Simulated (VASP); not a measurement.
Runs of VASP 6.6.1 on Cd3SiTe. The structure is that of space group Pm-3m (No. 221), or close to it. The cells are those of the table. 

```tsv
cell	gap on the mesh (eV)	pressure (GPa)
a = 6.246 Å, 5 atoms	none	-4.2
a = 6.099 Å, 5 atoms	none	-4.2
a = 6.173 Å, 5 atoms	none	-4.2
a = 6.320 Å, 5 atoms	none	-4.1
a = 5.662 Å, 5 atoms	none	(a)
```

Alike in all rows: task single point; level LDA; potentials or basis VASP PAW LDA potentials, release 64 (Si, Te, Cd); no spin polarisation; k mesh 4 × 4 × 4; cutoff (eV) 500; smearing gaussian 0.05 eV.

**Question.** Estimate the missing entries.

**Answer.** (a) -2.7.

Caveats: semilocal functionals underestimate gaps, and a narrow one can read as zero; spin-orbit coupling is left out, which moves the levels of the heavy elements; the cell stands under tension (at least some runs).

A k mesh can miss the band edges, and the runs leave out spin-orbit coupling on Cd, Te.

A gap of «none» marks levels without a gap at the run's occupations.

Run times: 5 timed runs behind this (LDA single point; inputs of 5 atoms) took 41 to 80 s of wall time each (median 63 s), on one MPI rank of Intel Xeon (Emerald Rapids) or Intel Xeon 8481C. Launch command: `mpirun -np 1 vasp_std > vasp.out`. The hosts were shared, so the times are rough.
